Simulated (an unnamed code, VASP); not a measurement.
ZnO: VASP beside the unnamed code

```
CELL_PARAMETERS angstrom
3.27910 0.00000 0.00000
0.00000 5.29399 0.00000
0.00000 0.00000 19.78640
ATOMIC_POSITIONS crystal
Zn 0.00000 0.08610 0.42733
Zn 0.50000 0.55953 0.43794
Zn 0.50000 0.05953 0.56206
Zn 0.00000 0.58610 0.57267
O 0.00000 0.42797 0.40334
O 0.50000 0.92640 0.45447
O 0.50000 0.42640 0.54553
O 0.00000 0.92797 0.59666
```

Alike in both runs: functional PBE; k mesh 9 × 6 × 1; occupations fermi-dirac, width 0.02 eV; no spin polarisation.

The unnamed code relaxed the structure, and its values are those at the end. VASP's run is a single point on that final structure, the one shown.

|  | VASP | unnamed code |
| --- | --- | --- |
| version | VASP 6.6.1 | unnamed code |
| potentials or method | VASP PAW PBE potentials, release 64 (Zn, O) | PAW with the unnamed code's default frozen-core files, scalar-relativistic |
| plane-wave cutoff (eV) | 520 | 420 |
| valence electrons in the cell | 72 | 72 |

VASP gave:

- gap on the k mesh at the Fermi level (eV): 1.31
- rms of the force components (eV/Å): 0.035

Q: Which values does the unnamed code return?

A: gap on the k mesh at the Fermi level (eV): 1.32; rms of the force components (eV/Å): 0.003.

The unnamed code's warnings: stress scf threshold loose, xc potential rough in thin density.

Time and hardware:

|  | VASP | unnamed code |
| --- | --- | --- |
| wall time | not given | 99 s |
| run on | 1 core | 3 threads |
| processor | Intel Xeon 6975P-C (Granite Rapids) | Arm Neoverse V1 |
| launch command | `mpirun -np 1 vasp_std > vasp.out` | `dft run input.yaml --threads 3 --pin off --max-ram 8192MiB --backend cpu --events-out ev --progress --plain --runs-dir out` |

Each time is that of a single run on a host shared with other jobs, which can slow it. The unnamed code's time covers its whole relaxation, of 8 steps. The unnamed code was a development build. These times show the scale of the cost.
